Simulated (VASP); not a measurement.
# In2O3 (Ia-3) in VASP: further runs

Aim: see how the results for In2O3 move with the level of theory and the settings. Levels: PBE, LDA, r2SCAN. Tasks: single point.

All numbers are computed with VASP 6.6.1; they aren't measurements. Logs are shortened: lines on timing, memory, paths and dates and some standing lists are left out, and cuts for length are marked.

### Step 1. The cell of the first run

Symmetry: Ia-3, No. 206, cubic system. The conventional cell has a = 10.289 Å, b = 10.289 Å, c = 10.289 Å, α = 90.00°, β = 90.00°, γ = 90.00°. Within 2.9 Å of In (site symmetry 2) lie 6 O at 2.16 to 2.25 Å. Within 2.9 Å of In (site symmetry -3) lie 6 O at 2.21 Å. Within 3.1 Å of O (site symmetry 1) lie 4 In at 2.16 to 2.25 Å and 5 O at 2.84 to 3.00 Å.

### Step 2. Single point, PBE

Input file INCAR:

```
  PREC = Accurate
  ENCUT = 600
  EDIFF = 1E-6
  ISMEAR = -1
  SIGMA = 0.01
  LREAL = Auto
  LASPH = True
  NELM = 120
  ALGO = Normal
  ISIF = 2
  LWAVE = False
  LCHARG = False
  GGA = PE
  NBANDS = 202
  GGA_COMPAT = False
```

Input file KPOINTS:

```
Automatic mesh
0
Gamma
  1 1 1
```

Input file POSCAR:

```
In2O3
1.0
   -5.1442825100      5.1442825100      5.1442825100
    5.1442825100     -5.1442825100      5.1442825100
    5.1442825100      5.1442825100     -5.1442825100
In O
16 24
Direct
    0.2839120500      0.5339120500      0.7500000000
    0.7160879500      0.4660879500      0.2500000000
    0.0000000000      0.5000000000      0.0000000000
    0.0000000000      0.0000000000      0.5000000000
    0.7500000000      0.2839120500      0.5339120500
    0.2500000000      0.7160879500      0.4660879500
    0.7839120500      0.0339120500      0.7500000000
    0.2160879500      0.9660879500      0.2500000000
    0.5339120500      0.7500000000      0.2839120500
    0.7500000000      0.7839120500      0.0339120500
    0.5000000000      0.0000000000      0.0000000000
    0.5000000000      0.5000000000      0.5000000000
    0.2500000000      0.2160879500      0.9660879500
    0.4660879500      0.2500000000      0.7160879500
    0.9660879500      0.2500000000      0.2160879500
    0.0339120500      0.7500000000      0.7839120500
    0.5369998975      0.7721351775      0.5442245950
    0.7721351775      0.5442245950      0.5369998975
    0.5072246975      0.2351352800      0.9630001025
    0.7720894175      0.7278648225      0.2648647200
    0.2278648225      0.4557754050      0.4630001025
    0.2720894175      0.0072246975      0.0442245950
    0.4557754050      0.4630001025      0.2278648225
    0.9557754050      0.7279105825      0.9927753025
    0.7351352800      0.2279105825      0.2721351775
    0.9630001025      0.5072246975      0.2351352800
    0.2351352800      0.9630001025      0.5072246975
    0.0442245950      0.2720894175      0.0072246975
    0.0369998975      0.4927753025      0.7648647200
    0.7279105825      0.9927753025      0.9557754050
    0.2721351775      0.7351352800      0.2279105825
    0.9927753025      0.9557754050      0.7279105825
    0.7278648225      0.2648647200      0.7720894175
    0.2648647200      0.7720894175      0.7278648225
    0.2279105825      0.2721351775      0.7351352800
    0.4927753025      0.7648647200      0.0369998975
    0.0072246975      0.0442245950      0.2720894175
    0.7648647200      0.0369998975      0.4927753025
    0.5442245950      0.5369998975      0.7721351775
    0.4630001025      0.2278648225      0.4557754050
```

Potentials or basis: VASP PAW PBE potentials, release 64 (In_d, O).

Command:

```sh
> cat potpaw_PBE.64/In_d/POTCAR potpaw_PBE.64/O/POTCAR > POTCAR
> mpirun -np 1 vasp_gam > vasp.out
```

OUTCAR:

```text
PREC = Accurate
   ENCUT = 600
   EDIFF = 1E-6
   ISMEAR = -1
   LREAL = Auto
   LASPH = True
   NELM = 120
   ISIF = 2
   GGA = PE

 ion  position               nearest neighbor table
   1  0.284  0.534  0.750-  29 2.16  35 2.16  36 2.24  21 2.24  34 2.25  39 2.25  11 3.40  12 3.40
                             6 3.42  10 3.42  14 3.42  16 3.42   3 3.89   4 3.89  13 3.91  15 3.91
   2  0.716  0.466  0.250-  26 2.16  20 2.16  19 2.24  18 2.24  25 2.25  23 2.25  11 3.40  12 3.40
                             5 3.42  13 3.42   9 3.42  15 3.42   4 3.89   3 3.89   6 3.91  10 3.91
   3  0.000  0.500  0.000-  31 2.21  33 2.21  28 2.21  29 2.21  24 2.21  26 2.21   5 3.40   6 3.40
                             7 3.40   8 3.40  15 3.40  16 3.40   9 3.89  14 3.89   2 3.89  10 3.89
   4  0.000  0.000  0.500-  20 2.21  35 2.21  32 2.21  27 2.21  37 2.21  38 2.21   7 3.40   8 3.40
                             9 3.40  10 3.40  13 3.40  14 3.40   5 3.89   6 3.89  15 3.89  16 3.89
   5  0.750  0.284  0.534-  38 2.16  25 2.16  29 2.24  40 2.24  33 2.25  18 2.25   3 3.40  12 3.40
                            14 3.42  16 3.42   7 3.42   2 3.42   4 3.89  11 3.89   1 3.91  15 3.91
   6  0.250  0.716  0.466-  27 2.16  34 2.16  26 2.24  17 2.24  31 2.25  21 2.25   3 3.40  12 3.40
                             1 3.42  15 3.42   8 3.42   9 3.42  11 3.89   4 3.89  14 3.91  16 3.91
   7  0.784  0.034  0.750-  30 2.16  17 2.16  33 2.24  32 2.24  28 2.25  38 2.25   3 3.40   4 3.40
                             5 3.42  13 3.42   9 3.42  15 3.42  11 3.89  12 3.89  16 3.91  10 3.91
   8  0.216  0.966  0.250-  22 2.16  40 2.16  31 2.24  37 2.24  24 2.25  27 2.25   3 3.40   4 3.40
                             6 3.42  10 3.42  14 3.42  16 3.42  12 3.89  11 3.89  15 3.91  13 3.91
   9  0.534  0.750  0.284-  36 2.16  31 2.16  38 2.24  23 2.24  20 2.25  17 2.25   4 3.40  12 3.40
[... 37 lines left out ...]
  39  0.544  0.537  0.772-  10 2.16  12 2.21  14 2.24   1 2.25
  40  0.463  0.228  0.456-   8 2.16  12 2.21   5 2.24  14 2.25

  LATTYP: Found a body centered cubic cell.
 ALAT       =    10.2885650200

  Lattice vectors:

 A1 = (  -5.1442825100,   5.1442825100,   5.1442825100)
 A2 = (   5.1442825100,  -5.1442825100,   5.1442825100)
 A3 = (   5.1442825100,   5.1442825100,  -5.1442825100)

Analysis of symmetry for initial positions (statically):
=====================================================================
 Subroutine PRICEL returns:
 Original cell was already a primitive cell.

 Routine SETGRP: Setting up the symmetry group for a
 body centered cubic supercell.

 Subroutine GETGRP returns: Found 24 space group operations
 (whereof  6 operations were pure point group operations)
 out of a pool of 48 trial point group operations.

The static configuration has the point symmetry S_6 .
 The point group associated with its full space group is T_h .
[... 176 lines left out ...]
   PSTRESS=    0.0 pullay stress
   NELECT =     352.0000    total number of electrons
   NUPDOWN=      -1.0000    fix difference up-down
   EMIN   =  10.00;   EMAX   =-10.00  energy-range for DOS
   EFERMI =   0.00;   METHOD = LEGACY
   ISMEAR =    -1;   SIGMA  =   0.01  broadening in eV -4-tet -1-fermi 0-gaus
   EFERMI_NEDOS =   21; number of points for ismear=-14 and -15
   IALGO  =     38    algorithm
   IMIX   =      4    mixing-type and parameters
     AMIX     =   0.40;   BMIX     =  1.00
     AMIX_MAG =   1.60;   BMIX_MAG =  1.00
  volume/ion in A,a.u.               =      13.61        91.87
  Fermi-wavevector in a.u.,A,eV,Ry     =   1.415503  2.674914 27.261311  2.003650
  Thomas-Fermi vector in A             =   2.536935
   LORBIT       =      0    0 simple, 1 ext, 2 COOP (PROOUT), +10 PAW based schemes
   GGA     = PE    functional components
   LHFCALC =     F    Hartree Fock is set to
   AEXX    =    0.0000 exact exchange contribution
   IVDW    =     0    specifies the selected vdW correction
   LEPSILON=     F    determine dielectric tensor
   LRPA    =     F    only Hartree local field effects (RPA)
 non-spin polarized calculation
  energy-cutoff  :      600.00
  volume of cell :      544.55
 maximum number of plane-waves:      9087
 NGX is ok and might be reduce to    70

 number of electron     352.0000132 magnetization

 Free energy of the ion-electron system (eV)
  ---------------------------------------------------
  ext. energy  EPLUGINS =         0.00000000
  ---------------------------------------------------
  free energy    TOTEN  =      -222.22101130 eV

  energy without entropy =     -222.22101130  energy(sigma->0) =     -222.22101130

 E-fermi :   5.2728     XC(G=0): -10.7508

 val. band max:        4.9721173008   @ k =   0.0000   0.0000   0.0000
 cond. band min:       5.8809774422   @ k =   0.0000   0.0000   0.0000
 fundamental gap:      0.9088601413
 Fermi energy:         5.2728113718

 k-point     1 :       0.0000    0.0000    0.0000
  band No.  band energies     occupation
      1     -12.5168      2.00000
      2     -11.9590      2.00000
      3     -11.9590      2.00000
      4     -11.8894      2.00000
      5     -11.8894      2.00000
      6     -11.8894      2.00000
[... 180 lines left out ...]
    187      10.4191      0.00000
    188      10.4191      0.00000
 [bands above 188 left out]

------------------------ aborting loop because EDIFF is reached ----------------------------------------

  FORCE on cell =-STRESS in cart. coord.  units (eV):
  Direction    XX          YY          ZZ          XY          YZ          ZX
  --------------------------------------------------------------------------------------
  -------------------------------------------------------------------------------------
  Total       -0.8931828     -0.8931828     -0.8931828      0.0000000      0.0000000     -0.0000000
  in kB       -2.6279463     -2.6279463     -2.6279463      0.0000000      0.0000000     -0.0000000
  external PRESSURE =      -2.6279463 kB  Pullay stress =       0.0000000 kB

 VOLUME and BASIS-vectors are now :
 -----------------------------------------------------------------------------
  energy-cutoff  :      600.00
  volume of cell :      544.55
      direct lattice vectors                 reciprocal lattice vectors
    -5.144282510  5.144282510  5.144282510     0.000000000  0.097195284  0.097195284
     5.144282510 -5.144282510  5.144282510     0.097195284  0.000000000  0.097195284
     5.144282510  5.144282510 -5.144282510     0.097195284  0.097195284  0.000000000

 POSITION                                       TOTAL-FORCE (eV/Angst)
 -----------------------------------------------------------------------------------
      5.14428      2.57214      0.34891         0.000000     -0.000000      0.034284
      0.00000      2.57214      4.79538         0.000000     -0.000000     -0.034284
      2.57214     -2.57214      2.57214         0.000000     -0.000000      0.000000
      2.57214      2.57214     -2.57214         0.000000     -0.000000      0.000000
      0.34891      5.14428      2.57214         0.034284     -0.000000      0.000000
      4.79538      0.00000      2.57214        -0.034284     -0.000000      0.000000
[... 32 lines left out ...]
      3.93492      4.00925      1.59004         0.002039     -0.000885      0.009086
      1.13504      3.55424      1.20937         0.000885     -0.009086     -0.002039
 -----------------------------------------------------------------------------------
    total drift:                                0.000000      0.000000      0.000000

  FREE ENERGIE OF THE ION-ELECTRON SYSTEM (eV)
  ---------------------------------------------------
  free  energy   TOTEN  =      -222.2210113046 eV

  energy  without entropy=     -222.2210113046  energy(sigma->0) =     -222.22101130
```

OSZICAR:

```text
N       E                     dE             d eps       ncg     rms          rms(c)
DAV:   1     0.889344854844E+04    0.88934E+04   -0.16995E+05   428   0.312E+03
DAV:   2     0.270109695923E+04   -0.61924E+04   -0.59443E+04   404   0.988E+02
DAV:   3     0.230044603733E+03   -0.24711E+04   -0.23170E+04   468   0.412E+02
DAV:   4    -0.238594326231E+03   -0.46864E+03   -0.45160E+03   534   0.192E+02
DAV:   5    -0.263481203539E+03   -0.24887E+02   -0.24655E+02   536   0.489E+01    0.444E+01
DAV:   6    -0.221674056641E+03    0.41807E+02   -0.19909E+02   584   0.634E+01    0.355E+01
DAV:   7    -0.222485579200E+03   -0.81152E+00   -0.17579E+01   496   0.120E+01    0.902E+00
DAV:   8    -0.222275249066E+03    0.21033E+00   -0.13128E+00   616   0.377E+00    0.556E+00
DAV:   9    -0.222218052936E+03    0.57196E-01   -0.34564E-01   584   0.321E+00    0.941E-01
DAV:  10    -0.222215721634E+03    0.23313E-02   -0.85368E-02   552   0.155E+00    0.267E-01
DAV:  11    -0.222220384010E+03   -0.46624E-02   -0.12193E-02   576   0.354E-01    0.216E-01
DAV:  12    -0.222220973489E+03   -0.58948E-03   -0.23317E-03   560   0.197E-01    0.315E-02
DAV:  13    -0.222220996013E+03   -0.22524E-04   -0.11250E-04   584   0.338E-02    0.170E-02
DAV:  14    -0.222221010777E+03   -0.14764E-04   -0.18567E-05   464   0.121E-02    0.663E-03
DAV:  15    -0.222221011305E+03   -0.52730E-06   -0.24143E-06   320   0.485E-03
   1 F= -.22222101E+03 E0= -.22222101E+03  d E =-.162676E-12
```

Run time: 4.7 min. Hardware: 1 thread of Oxide Virtual Turin-like, shared host; peak memory 0.65 GiB.

Results:

| Item | Value |
| --- | --- |
| Free energy | -222.2210 eV |
| Pressure | -0.3 GPa |
| Largest force | 0.034 eV/Å |
| Band gap on the k mesh | 0.91 eV |

Forces in eV/Å, atoms in the order of the input:
```
In   0.000  0.000  0.034
In   0.000  0.000 -0.034
In   0.000  0.000  0.000
In   0.000  0.000  0.000
In   0.034  0.000  0.000
In  -0.034  0.000  0.000
In   0.000  0.000  0.034
In   0.000  0.000 -0.034
In   0.000  0.034  0.000
In   0.034  0.000  0.000
In   0.000  0.000  0.000
In   0.000  0.000  0.000
In  -0.034  0.000  0.000
In   0.000 -0.034  0.000
In   0.000 -0.034  0.000
In   0.000  0.034  0.000
O   -0.001  0.009  0.002
O    0.009  0.002 -0.001
O   -0.009 -0.002 -0.001
O    0.001  0.009 -0.002
O   -0.009 -0.002  0.001
O   -0.001  0.009 -0.002
O   -0.002  0.001 -0.009
O    0.002  0.001 -0.009
O    0.002 -0.001 -0.009
O   -0.001 -0.009 -0.002
O   -0.002 -0.001 -0.009
O   -0.002 -0.001  0.009
O    0.001  0.009  0.002
O    0.001 -0.009  0.002
O   -0.009  0.002 -0.001
O   -0.009  0.002  0.001
O    0.009 -0.002  0.001
O   -0.002  0.001  0.009
O   -0.001 -0.009  0.002
O    0.009  0.002  0.001
O    0.009 -0.002 -0.001
O    0.002  0.001  0.009
O    0.002 -0.001  0.009
O    0.001 -0.009 -0.002
```

Levels at points of the mesh, in eV from the valence-band top:
| k point | band 174 | band 175 | band 176 | band 177 | band 178 | band 179 |
| --- | --- | --- | --- | --- | --- | --- |
| (0.00, 0.00, 0.00) | 0.00 | 0.00 | 0.00 | 0.91 | 5.20 | 5.20 |

Caveat: the k points lie up to 0.86 Å⁻¹ apart, too coarse for converged energies, forces and pressures; spin-orbit coupling is left out, which moves the levels of the heavy elements; an odd mesh through Γ misses points on the zone boundary, where band edges can lie.

### Step 3. Single point, LDA

Input file INCAR:

```
PREC = Accurate ; ENCUT = 600
EDIFF = 1E-6 ; ISMEAR = -1
SIGMA = 0.01 ; LREAL = Auto
LASPH = True ; NELM = 120
ALGO = Normal ; ISIF = 2
LWAVE = False ; LCHARG = False
GGA = CA ; NBANDS = 202
GGA_COMPAT = False
```

Input file KPOINTS:

```
Automatic mesh
0
Gamma
  1 1 1
  0.25 0.25 0.25
```

POSCAR is that of step 2.

Potentials or basis: VASP PAW LDA potentials, release 64 (In_d, O).

Command:

```sh
> cat potpaw_LDA.64/In_d/POTCAR potpaw_LDA.64/O/POTCAR > POTCAR
> mpirun -np 1 vasp_std > vasp.out
```

Wall time 6.5 min (1 thread of Oxide Virtual Turin-like, shared host); peak memory 0.52 GiB.

The run converged. Its results:

```
Free energy            : -255.0884 eV
Pressure               : -9.9 GPa
Largest force          : 0.174 eV/Å
Band gap on the k mesh : 3.60 eV
```

Forces in eV/Å, atoms in the order of the input:
```
In   0.000  0.000  0.043
In   0.000  0.000 -0.043
In   0.000  0.000  0.000
In   0.000  0.000  0.000
In   0.043  0.000  0.000
In  -0.043  0.000  0.000
In   0.000  0.000  0.043
In   0.000  0.000 -0.043
In   0.000  0.043  0.000
In   0.043  0.000  0.000
In   0.000  0.000  0.000
In   0.000  0.000  0.000
In  -0.043  0.000  0.000
In   0.000 -0.043  0.000
In   0.000 -0.043  0.000
In   0.000  0.043  0.000
O   -0.135 -0.110  0.013
O   -0.110  0.013 -0.135
O    0.110 -0.013 -0.135
O    0.135 -0.110 -0.013
O    0.110 -0.013  0.135
O   -0.135 -0.110 -0.013
O   -0.013  0.135  0.110
O    0.013  0.135  0.110
O    0.013 -0.135  0.110
O   -0.135  0.110 -0.013
O   -0.013 -0.135  0.110
O   -0.013 -0.135 -0.110
O    0.135 -0.110  0.013
O    0.135  0.110  0.013
O    0.110  0.013 -0.135
O    0.110  0.013  0.135
O   -0.110 -0.013  0.135
O   -0.013  0.135 -0.110
O   -0.135  0.110  0.013
O   -0.110  0.013  0.135
O   -0.110 -0.013 -0.135
O    0.013  0.135 -0.110
O    0.013 -0.135 -0.110
O    0.135  0.110 -0.013
```

Levels at points of the mesh, in eV from the valence-band top:
```csv
k point,band 173,band 174,band 175,band 176,band 177,band 178,band 179,band 180
"(0.25, 0.25, 0.25)",0.00,0.00,0.00,0.00,3.60,3.60,3.60,3.60
```

Caveat: the k points lie up to 0.86 Å⁻¹ apart; spin-orbit coupling is left out, which moves the levels of the heavy elements; a shifted mesh leaves out Γ, where band edges can lie.

### Step 4. Single point, r2SCAN

POSCAR is that of step 3.

Input file INCAR.step1:

```
PREC = Accurate ; ENCUT = 660
ISMEAR = -1 ; SIGMA = 0.01
LREAL = Auto ; LASPH = True
NELM = 120 ; NBANDS = 202
GGA = PE ; ALGO = Normal
EDIFF = 1E-5 ; LWAVE = True
LCHARG = False ; GGA_COMPAT = False
```

Input file INCAR.step2:

```
PREC = Accurate ; ENCUT = 660
EDIFF = 1E-6 ; ISMEAR = -1
SIGMA = 0.01 ; LREAL = Auto
LASPH = True ; NELM = 120
ALGO = Normal ; ISIF = 2
LWAVE = False ; LCHARG = True
METAGGA = R2SCAN ; LMIXTAU = True
LELF = True ; LVHAR = True
NBANDS = 202 ; ISTART = 1
GGA_COMPAT = False
```

KPOINTS is that of step 3.

Potentials or basis: VASP PAW PBE potentials, release 64 (In_d, O).

Command:

```sh
> cat potpaw_PBE.64/In_d/POTCAR potpaw_PBE.64/O/POTCAR > POTCAR
> cp INCAR.step1 INCAR
> mpirun -np 1 vasp_std > vasp.out
> cp INCAR.step2 INCAR
> mpirun -np 1 vasp_std > vasp.out
```

Wall time 39 min (1 thread of Oxide Virtual Turin-like, shared host); peak memory 1.1 GiB.

The run converged. Its results:

```
Free energy            : -578.9582 eV
Pressure               : -5.3 GPa
Largest force          : 0.069 eV/Å
Band gap on the k mesh : 4.20 eV
```

Forces on the atoms (eV/Å):
```
In   0.000  0.000  0.022
In   0.000  0.000 -0.022
In   0.000  0.000  0.000
In   0.000  0.000  0.000
In   0.022  0.000  0.000
In  -0.022  0.000  0.000
In   0.000  0.000  0.022
In   0.000  0.000 -0.022
In   0.000  0.022  0.000
In   0.022  0.000  0.000
In   0.000  0.000  0.000
In   0.000  0.000  0.000
In  -0.022  0.000  0.000
In   0.000 -0.022  0.000
In   0.000 -0.022  0.000
In   0.000  0.022  0.000
O   -0.054 -0.043  0.010
O   -0.043  0.010 -0.054
O    0.043 -0.010 -0.054
O    0.054 -0.043 -0.010
O    0.043 -0.010  0.054
O   -0.054 -0.043 -0.010
O   -0.010  0.054  0.043
O    0.010  0.054  0.043
O    0.010 -0.054  0.043
O   -0.054  0.043 -0.010
O   -0.010 -0.054  0.043
O   -0.010 -0.054 -0.043
O    0.054 -0.043  0.010
O    0.054  0.043  0.010
O    0.043  0.010 -0.054
O    0.043  0.010  0.054
O   -0.043 -0.010  0.054
O   -0.010  0.054 -0.043
O   -0.054  0.043  0.010
O   -0.043  0.010  0.054
O   -0.043 -0.010 -0.054
O    0.010  0.054 -0.043
O    0.010 -0.054 -0.043
O    0.054  0.043 -0.010
```

Levels at points of the mesh, in eV from the valence-band top:
```
           k point  band 172  band 173  band 174  band 175  band 176  band 177  band 178  band 179  band 180  band 181
(0.25, 0.25, 0.25)     -0.01      0.00      0.00      0.00      0.00      4.20      4.20      4.20      4.20      6.42
```

Caveat: the k points lie up to 0.86 Å⁻¹ apart; the PAW data sets were made with another functional, which shifts forces and pressure a little; spin-orbit coupling is left out, which moves the levels of the heavy elements; a shifted mesh leaves out Γ, where band edges can lie.

### Step 5. Overview

```csv
level,potentials or basis,k mesh,cutoff (eV),gap on the mesh (eV),pressure (GPa),largest force (eV/Å)
PBE,"VASP PAW PBE potentials, release 64 (In_d, O)",1 × 1 × 1,600,0.91,-0.3,0.03
LDA,"VASP PAW LDA potentials, release 64 (In_d, O)","1 × 1 × 1, shifted",600,3.60,-9.9,0.17
r2SCAN,"VASP PAW PBE potentials, release 64 (In_d, O)","1 × 1 × 1, shifted",660,4.20,-5.3,0.07
```

Alike in all rows: task single point; no spin polarisation; cell as given; smearing fermi-dirac 0.01 eV.

Caveats: all runs use coarse meshes; spin-orbit coupling is left out, which moves the levels of the heavy elements; a shifted mesh leaves out Γ, where band edges can lie (at least some runs); an odd mesh through Γ misses points on the zone boundary, where band edges can lie (at least some runs); the PAW data sets were made with another functional, which shifts forces and pressure a little (at least some runs).

Absolute energies hang on the potentials; compare differences alone.
